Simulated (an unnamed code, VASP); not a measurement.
# CoPdC4N4 in VASP and in the unnamed code

```xyz
10
Lattice="5.9453 0.0000 0.0000 0.0000 5.9453 0.0000 0.0000 0.0000 5.9453" Properties=species:S:1:pos:R:3 pbc="T T T"
Co    0.0000    0.0000    0.0000
Pd    2.9726    2.9726    2.9726
C     1.0948    1.0948    1.0948
C     1.0948    4.8505    4.8505
C     4.8505    1.0948    4.8505
C     4.8505    4.8505    1.0948
N     1.7728    1.7728    1.7728
N     1.7728    4.1724    4.1724
N     4.1724    1.7728    4.1724
N     4.1724    4.1724    1.7728
```

Alike in both runs: functional PBE; k mesh 4 × 4 × 4; occupations gaussian, width 0.1 eV; collinear spin.

The unnamed code relaxed the structure, and its values are those at the end. VASP's run is a single point on that final structure, the one shown.

```csv
,VASP,unnamed code
version,VASP 6.6.1,unnamed code
potentials or method,"VASP PAW PBE potentials, release 64 (Co, Pd, C, N)","scalar-relativistic, plane waves, PAW"
plane-wave cutoff (eV),600,420
valence electrons in the cell,55,71
```

```csv
,VASP,unnamed code,unnamed code less VASP
gap on the k mesh at the Fermi level (eV),none,none,-
pressure (GPa),0.2,0.0,-0.20
rms of the force components (eV/Å),0.177,0.012,-0.1650
net moment per atom (μB),0.10,0.10,0.000
size of the moment on the site where the two differ most (μB),1.86,1.66,-0.198
```

Site moments also hang on the region over which each program counts them. A gap of «none» marks a metal or a gap that the smearing closes. One of these differences is far larger than is usual between the two programs; its cause wasn't traced. With one functional, cell and mesh, what is left measures potentials, basis and numerics. VASP's potentials hold 55 valence electrons a cell and the unnamed code's 71, so a difference there can come from the potentials and not from the codes.

Noted on VASP's run: the standard files for N, O and F lose accuracy on very short bonds.

How long it took:

- unnamed code: 30 s of wall time on 1 thread of an AMD EPYC 9R45 (Zen 5), started by `dft run input.yaml --threads 1 --pin off --max-ram 2560MiB --backend cpu --events-out ev --progress --plain --runs-dir out`.

Each run was timed once on a host shared with other jobs, which can slow it. The unnamed code's time covers its whole relaxation, of 4 steps. The unnamed code was a development build. These times show the scale of the cost.
